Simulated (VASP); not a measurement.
**Co: single point with PBE**

The system is Co.

```
Co
1.0
     2.49793    0.00000    0.00000
    -1.24897    2.16327    0.00000
     0.00000    0.00000    4.02950
Co
2
Cartesian
  0.0000 1.4422 3.0221
  1.2490 0.7211 1.0074
```

| Item | Value |
| --- | --- |
| Program | VASP 6.6.1 |
| Task | single point |
| Functional | PBE |
| Potentials or basis | VASP PAW PBE potentials, release 64 (Co) |
| Cutoff | 600 eV |
| k mesh | 10 × 10 × 6 |
| Occupations | gaussian, width 0.05 eV |
| Spin | collinear spin, ferromagnetic start |
| Starting moments | [1.5, 1.5] μB |
| Dipole correction | no |
| Further INCAR settings | ALGO = Normal; EDIFF = 1e-06; NBANDS = 20 |

| Quantity | Value |
| --- | --- |
| Pressure | -0.6 GPa |
| Net moment | 3.32 μB per cell |
| Site moments | Co +1.68 μB |
| Valence electrons inside the program's atomic spheres | Co 8.27 |

Stress tensor (GPa, compression positive):
```
-0.53  0.00  0.00
 0.00 -0.53  0.00
 0.00  0.00 -0.70
```

Levels at points of the mesh, in eV from the Fermi level:
Spin up:
```csv
k point,band 7,band 8,band 9,band 10,band 11,band 12,band 13,band 14,band 15,band 16
"(0.00, 0.00, 0.00)",-2.27,-1.93,-1.93,-0.83,-0.83,-0.01,6.37,21.94,24.44,24.44
"(0.50, 0.00, 0.00)",-2.17,-0.71,-0.60,-0.56,1.30,3.30,9.70,10.34,12.74,13.95
"(0.00, 0.00, 0.50)",-2.65,-2.65,-1.14,-1.14,-1.14,-1.14,15.07,15.07,22.67,22.67
"(0.50, 0.00, 0.50)",-1.06,-1.06,-0.62,-0.62,1.62,1.62,7.24,7.24,18.29,18.29
```
Spin down:
| k point | band 3 | band 4 | band 5 | band 6 | band 7 | band 8 | band 9 | band 10 | band 11 | band 12 |
| --- | --- | --- | --- | --- | --- | --- | --- | --- | --- | --- |
| (0.00, 0.00, 0.00) | -0.91 | -0.89 | -0.89 | -0.52 | -0.52 | -0.13 | -0.13 | -0.07 | 1.09 | 1.09 |
| (0.50, 0.00, 0.00) | -3.17 | -1.81 | -1.07 | -0.97 | -0.55 | 1.23 | 1.36 | 1.39 | 2.57 | 4.32 |
| (0.00, 0.00, 0.50) | -1.46 | -1.46 | -0.96 | -0.96 | -0.96 | -0.96 | 0.76 | 0.76 | 0.76 | 0.76 |
| (0.50, 0.00, 0.50) | -2.30 | -2.30 | -0.02 | -0.02 | 0.30 | 0.30 | 1.33 | 1.33 | 2.25 | 2.25 |

It took 45 s on 1 thread of Intel Xeon 8481C, on a shared host, peak memory 0.17 GiB.
